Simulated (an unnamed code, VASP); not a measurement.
P in VASP and in the unnamed code

```
P
1.0
    -4.98798    4.98798    4.98798
     4.98798   -4.98798    4.98798
     4.98798    4.98798   -4.98798
P
8
Cartesian
  -1.1499 1.1499 1.1499
  3.8380 3.8380 3.8380
  1.1499 -1.1499 1.1499
  1.1499 1.1499 -1.1499
  3.8380 -3.8380 3.8380
  1.1499 1.1499 1.1499
  -3.8380 3.8380 3.8380
  3.8380 3.8380 -3.8380
```

Alike in both runs: functional PBE; k mesh 4 × 4 × 4; occupations gaussian, width 0.02 eV; no spin polarisation.

The unnamed code relaxed the structure, and its values are those at the end. VASP's run is a single point on that final structure, the one shown.

```csv
,VASP,unnamed code
version,VASP 6.6.1,unnamed code
potentials or method,"VASP PAW PBE potentials, release 64 (P)","scalar-relativistic, plane waves, PAW"
plane-wave cutoff (eV),520,420
valence electrons in the cell,40,40
```

|  | VASP | unnamed code | unnamed code less VASP |
| --- | --- | --- | --- |
| gap on the k mesh at the Fermi level (eV) | 1.01 | 0.98 | -0.023 |
| least direct gap on the mesh (eV) | 1.01 | 0.98 | -0.023 |
| pressure (GPa) | -0.1 | 0.0 | +0.12 |
| rms of the force components (eV/Å) | 0.039 | 0.000 | -0.0384 |

The unnamed code's warnings: xc potential rough in thin density.

Time and hardware:

|  | VASP | unnamed code |
| --- | --- | --- |
| wall time | not given | 17 s |
| run on | 1 core | 1 thread |
| processor | virtual AMD Turin | Intel Xeon Platinum 8375C (Ice Lake) |
| launch command | `mpirun -np 1 vasp_std > vasp.out` | `dft run input.yaml --threads 1 --pin off --max-ram 2048MiB --backend cpu --events-out ev --progress --plain --runs-dir out` |

Each time is that of a single run on a host shared with other jobs, which can slow it. The unnamed code's time covers its whole relaxation, of 2 steps. The unnamed code was a development build. These times show the scale of the cost.
